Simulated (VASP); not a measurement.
Wanted: the native input for a VASP 6.6.1 run.

```
Task                   : single point
Functional             : PBE
Potentials or basis    : VASP PAW PBE potentials, release 64 (Br)
Cutoff                 : 500 eV
k mesh                 : 15 × 15 × 8
Occupations            : fermi-dirac, width 0.1 eV
Spin                   : no spin polarisation
Dipole correction      : no
Further INCAR settings : ALGO = Normal; EDIFF = 1e-06; NBANDS = 14
```

The structure of Br lies in POSCAR:

```
Br
1.0
    3.1901344102      0.0000000000      0.0000000000
   -1.5950672051      2.7627374407      0.0000000000
    0.0000000000      0.0000000000      4.3160568727
Br
2
Direct
    0.3333333333      0.6666666667      0.2500000000
    0.6666666667      0.3333333333      0.7500000000
```

One way to write it, as run:

INCAR

```
ALGO = Normal
EDIFF = 1E-6
ENCUT = 500
GGA = PE
GGA_COMPAT = F
ISIF = 2
ISMEAR = -1
LASPH = T
LCHARG = F
LREAL = F
LWAVE = F
NBANDS = 14
NELM = 120
PREC = Accurate
SIGMA = 0.1
```

KPOINTS

```
k-points
0
Gamma
  15 15 8
```

Potentials or basis: VASP PAW PBE potentials, release 64 (Br).

Run with:

```bash
$ cat potpaw_PBE.64/Br/POTCAR > POTCAR
$ mpirun -np 1 vasp_std > vasp.out
```

It gave:

* Pressure: 25.0 GPa
* Band gap on the k mesh: zero (bands 7 and 8 overlap by 3.19 eV)

Caveat: the cell stands under pressure.

It took 62 s on 1 thread of Intel Xeon 8481C (shared host), peak memory 0.18 GiB.
